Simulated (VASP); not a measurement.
# Mg3NiS4 (I4/mmm) in VASP: further runs, part 2 of 2

VASP 6.6.1.

**4. Single point, PBE, collinear spin, ferromagnetic start**

This run uses another cell than the first one, of 19.43 Å³/atom.

The input, INCAR:

```
SYSTEM = Mg3NiS4
ALGO = Normal
EDIFF = 1E-6
ENCUT = 600
GGA = PE
GGA_COMPAT = .FALSE.
ISIF = 2
ISMEAR = 0
ISPIN = 2
LASPH = .TRUE.
LCHARG = .TRUE.
LELF = .TRUE.
LMAXMIX = 4
LORBIT = 11
LREAL = .FALSE.
LVHAR = .TRUE.
LWAVE = .FALSE.
MAGMOM = 0 0 0 2 0 0 0 0
NBANDS = 34
NELM = 200
PREC = Accurate
SIGMA = 0.1
```

The input, KPOINTS:

```
k-points
0
G
  4 4 4
  0 0 0
```

The input, POSCAR:

```
Mg3NiS4
1.0
   -2.6885832500      2.6885832500      5.3771664900
    2.6885832500     -2.6885832500      5.3771664900
    2.6885832500      2.6885832500     -5.3771664900
Mg Ni S
3 1 4
Direct
    0.7500000000      0.2500000000      0.5000000000
    0.2500000000      0.7500000000      0.5000000000
    0.5000000000      0.5000000000      0.0000000000
    0.0000000000      0.0000000000      0.0000000000
    0.5000000000      0.0000000000      0.5000000000
    0.0000000000      0.5000000000      0.5000000000
    0.2500000000      0.2500000000      0.0000000000
    0.7500000000      0.7500000000      0.0000000000
```

Command:

```console
> cat potpaw_PBE.64/Mg/POTCAR potpaw_PBE.64/Ni/POTCAR potpaw_PBE.64/S/POTCAR > POTCAR
> mpirun -np 1 vasp_std > vasp.out
```

Wall time 8.7 min (1 thread of Intel Xeon 8259CL, shared host); peak memory 0.58 GiB.

The run converged. Its results:

```
Free energy                                           : -34.2248 eV
Pressure                                              : -8.6 GPa
Largest force                                         : 0.527 eV/Å
Net moment                                            : 1.19 μB per cell
Site moments                                          : Mg -0.00, +0.01 (each value once); Ni +0.95; S +0.04, +0.03 (each value once) μB
Valence electrons inside the program's atomic spheres : Mg 0.27; Ni 8.73; S 3.71, 3.74 (each value once)
```

Forces on the atoms (eV/Å):
```
Mg   0.000  0.000  0.000
Mg   0.000  0.000  0.000
Mg   0.000  0.000  0.000
Ni   0.000  0.000  0.000
S    0.000  0.000  0.000
S    0.000  0.000  0.000
S    0.000  0.000 -0.527
S    0.000  0.000  0.527
```

Stress tensor (GPa, compression positive):
```
-8.69  0.00  0.00
 0.00 -8.69  0.00
 0.00  0.00 -8.44
```

Levels at points of the mesh, in eV from the Fermi level:
Spin up:
| k point | band 18 | band 19 | band 20 | band 21 | band 22 | band 23 | band 24 | band 25 |
| --- | --- | --- | --- | --- | --- | --- | --- | --- |
| (0.00, 0.00, 0.00) | -1.18 | -0.54 | -0.53 | -0.53 | 1.89 | 2.43 | 4.33 | 4.35 |
| (0.50, 0.00, 0.00) | -1.09 | -0.99 | -0.84 | -0.04 | 4.44 | 4.50 | 4.81 | 4.83 |
| (0.50, 0.50, 0.00) | -0.85 | -0.58 | 0.03 | 0.78 | 4.01 | 4.04 | 5.05 | 5.19 |
| (0.50, 0.50, 0.50) | -1.34 | -1.31 | -0.94 | -0.94 | 1.77 | 2.11 | 4.07 | 4.11 |
Spin down:
```
           k point  band 16  band 17  band 18  band 19  band 20  band 21  band 22  band 23  band 24  band 25
(0.00, 0.00, 0.00)    -0.69    -0.48    -0.48    -0.48    -0.25     0.10     1.98     2.47     4.36     4.48
(0.50, 0.00, 0.00)    -1.03    -0.66    -0.53    -0.36    -0.08     0.96     4.53     4.61     4.87     4.87
(0.50, 0.50, 0.00)    -1.00    -0.53    -0.39    -0.26     1.03     1.55     4.03     4.07     5.12     5.21
(0.50, 0.50, 0.50)    -1.28    -0.75    -0.61    -0.61    -0.25     0.20     1.89     2.11     4.14     4.19
```

Caveat: the cell stands under tension; a cell with one magnetic atom can't hold antiferromagnetic order, which such compounds often take. With open d or f shells a metallic result of PBE can be an artefact of self-interaction; +U or a hybrid may open a gap.

**5. Single point, PBE**

This run uses another cell than the first one, of the same volume but with other edges.

The input, INCAR:

```
  PREC = Accurate
  ENCUT = 600
  EDIFF = 1E-6
  ISMEAR = 0
  SIGMA = 0.1
  LREAL = False
  LASPH = True
  NELM = 120
  ALGO = Normal
  ISIF = 2
  LWAVE = False
  LCHARG = False
  GGA = PE
  NBANDS = 30
  GGA_COMPAT = False
```

The input, KPOINTS:

```
Automatic mesh
0
Gamma
  10 10 10
```

The input, POSCAR:

```
Mg3NiS4
1.0
   -2.5662075938      2.5662075938      5.0734872000
    2.5662075938     -2.5662075938      5.0734872000
    2.5662075938      2.5662075938     -5.0734872000
Mg Ni S
3 1 4
Direct
    0.7500000000      0.2500000000      0.5000000000
    0.2500000000      0.7500000000      0.5000000000
    0.5000000000      0.5000000000      0.0000000000
    0.0000000000      0.0000000000      0.0000000000
    0.5000000000      0.0000000000      0.5000000000
    0.0000000000      0.5000000000      0.5000000000
    0.2304400497      0.2304400497      0.0000000000
    0.7695599503      0.7695599503      0.0000000000
```

Command:

```console
> cat potpaw_PBE.64/Mg/POTCAR potpaw_PBE.64/Ni/POTCAR potpaw_PBE.64/S/POTCAR > POTCAR
> mpirun -np 1 vasp_std > vasp.out
```

It took 16 min on 1 thread of Intel Xeon 8259CL, shared host; peak memory 0.67 GiB.

The run converged. Its results:

* Free energy: -35.0407 eV
* Pressure: -0.2 GPa
* Largest force: 0.032 eV/Å
* Band gap on the k mesh: zero (bands 20 and 21 overlap by 1.74 eV)

Forces on the atoms (eV/Å):
```
Mg   0.000  0.000  0.000
Mg   0.000  0.000  0.000
Mg   0.000  0.000  0.000
Ni   0.000  0.000  0.000
S    0.000  0.000  0.000
S    0.000  0.000  0.000
S    0.000  0.000  0.032
S    0.000  0.000 -0.032
```

Levels at points of the mesh, in eV from the Fermi level:
| k point | band 18 | band 19 | band 20 | band 21 | band 22 | band 23 |
| --- | --- | --- | --- | --- | --- | --- |
| (0.00, 0.00, 0.00) | -1.22 | -1.11 | -1.11 | -1.08 | 1.63 | 2.79 |
| (0.50, 0.00, 0.00) | -1.20 | -1.08 | -0.96 | 0.52 | 4.02 | 4.35 |
| (0.50, 0.50, 0.00) | -1.01 | -0.74 | 0.66 | 1.04 | 3.42 | 3.65 |
| (0.50, 0.50, 0.50) | -1.23 | -1.03 | -1.03 | -0.87 | 1.43 | 1.82 |

Caveat: the run has no spin polarisation. With open d or f shells a metallic result of PBE can be an artefact of self-interaction; +U or a hybrid may open a gap.

**6. The runs side by side**

```tsv
spin	cell	k mesh	smearing	gap on the mesh (eV)	pressure (GPa)	moment (μB)	largest force (eV/Å)
off	a = 5.132, b = 5.132, c = 6.238 Å, angles 114.3, 114.3, 90.0°, 8 atoms, atomic positions A	6 × 6 × 6	gaussian 0.2 eV	none	-0.2	-	0.03
collinear, ferromagnetic start	a = 6.262 Å, angles 131.6, 131.6, 70.9°, 8 atoms, atomic positions B	4 × 4 × 4	gaussian 0.1 eV	none	-0.3	1.00	0.02
collinear, ferromagnetic start	a = 6.586 Å, angles 131.8, 131.8, 70.5°, 8 atoms, atomic positions C	4 × 4 × 4	gaussian 0.1 eV	none	-8.6	1.19	0.53
off	a = 6.238 Å, angles 131.4, 131.4, 71.2°, 8 atoms, atomic positions A	10 × 10 × 10	gaussian 0.1 eV	none	-0.2	-	0.03
```

Alike in all rows: task single point; level PBE; potentials or basis VASP PAW PBE potentials, release 64 (Mg, Ni, S); cutoff (eV) 600.

Caveats: a cell with one magnetic atom can't hold antiferromagnetic order, which such compounds often take (at least some runs); the cell stands under tension (at least some runs).

Absolute energies hang on the potentials; compare differences alone.
